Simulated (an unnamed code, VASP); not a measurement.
# One calculation of Mo, two programs

```
Mo
1.0
    -1.65403    1.65654    1.61661
     1.62022   -1.65654    1.58280
     1.65403    1.65654   -1.61661
Mo
1
Direct
  0.00000 0.00000 0.00000
```

Alike in both runs: task single point; functional PBEsol; k mesh 16 × 16 × 16; occupations gaussian, width 0.1 eV; no spin polarisation.

```csv
,VASP,unnamed code
version,VASP 6.6.1,unnamed code
potentials or method,"VASP PAW PBE potentials, release 64 (Mo_sv)","scalar-relativistic, plane waves, PAW"
plane-wave cutoff (eV),520,420
valence electrons in the cell,14,14
```

|  | VASP | unnamed code | unnamed code less VASP |
| --- | --- | --- | --- |
| gap on the k mesh at the Fermi level (eV) | none | none | - |
| pressure (GPa) | -26.2 | -26.6 | -0.38 |
| traceless stress, the component that is largest in VASP (GPa) | 4.73 | 4.73 | -0.001 |

VASP's potentials were made for PBE, not for PBEsol. A gap of «none» marks a metal or a gap that the smearing closes.

Run times:

- unnamed code: 16 s of wall time on 1 thread (processor not recorded), started by `dft run input.yaml --threads 1 --pin off --max-ram 1331MiB --backend cpu --events-out ev --progress --plain --runs-dir out`.

Each time is that of a single run on a host shared with other jobs, which can slow it. A run may also have computed things that aren't shown. The unnamed code was a development build. These times show the scale of the cost.
